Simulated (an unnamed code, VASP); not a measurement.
Sr in VASP and in the unnamed code

File INCAR:

```
PREC = Accurate
ENCUT = 520
EDIFF = 1E-6
ISMEAR = 0
SIGMA = 0.1
LREAL = F
LASPH = T
NELM = 60
ALGO = Normal
ISIF = 2
LWAVE = F
LCHARG = T
GGA = PS
LELF = T
LVHAR = T
NBANDS = 22
```

File KPOINTS:

```
Automatic mesh
0
Gamma
  5 5 8
```

File POSCAR:

```
Sr
1.0
    7.0659520000      0.0000000000      0.0000000000
   -3.5329760000      6.1192940000      0.0000000000
    0.0000000000      0.0000000000      3.8166330000
Sr
3
Direct
    0.0000000000      0.6657830000     -0.0052402209
    0.3342170000      0.3342170000      0.0000000000
    0.6657830000      0.0000000000      0.0000000000
```

Input for the unnamed code:

```yaml
crystal:
  lattice:
    - [7.065952, 0.0, 0.0]
    - [-3.532976, 6.119294, 0.0]
    - [0.0, 0.0, 3.816633]
  atoms:
    - { symbol: Sr, position: [0.0, 0.665783, -0.005240220896271661] }
    - { symbol: Sr, position: [0.334217, 0.334217, 0.0] }
    - { symbol: Sr, position: [0.665783, 0.0, 0.0] }
basis:
  ecutwfc: 510.0
kpoints:
  mp_grid:
    grid: [5, 5, 8]
hamiltonian:
  xc: pbesol
  pseudopotentials:
    kind: paw
scf:
  occupations:
    method: gaussian
    width: 0.1
output:
  forces: true
```

Alike in both runs: task single point; functional PBEsol; k mesh 5 × 5 × 8; occupations gaussian, width 0.1 eV; no spin polarisation.

```csv
,VASP,unnamed code
version,VASP 6.6.1,unnamed code
potentials or method,"VASP PAW PBE potentials, release 64 (Sr_sv), cutoff 520 eV","plane waves, PAW"
valence electrons in the cell,30,30
```

```tsv
	VASP	unnamed code	unnamed code less VASP
rms of the force components (eV/Å)	0.009	0.009	-0.0001
```

VASP's potentials were made for PBE, not for PBEsol. Atom by atom the forces differ by 0.000 eV/Å (rms over components). The functional is the same, so the differences come from potentials, cutoffs and numerics.
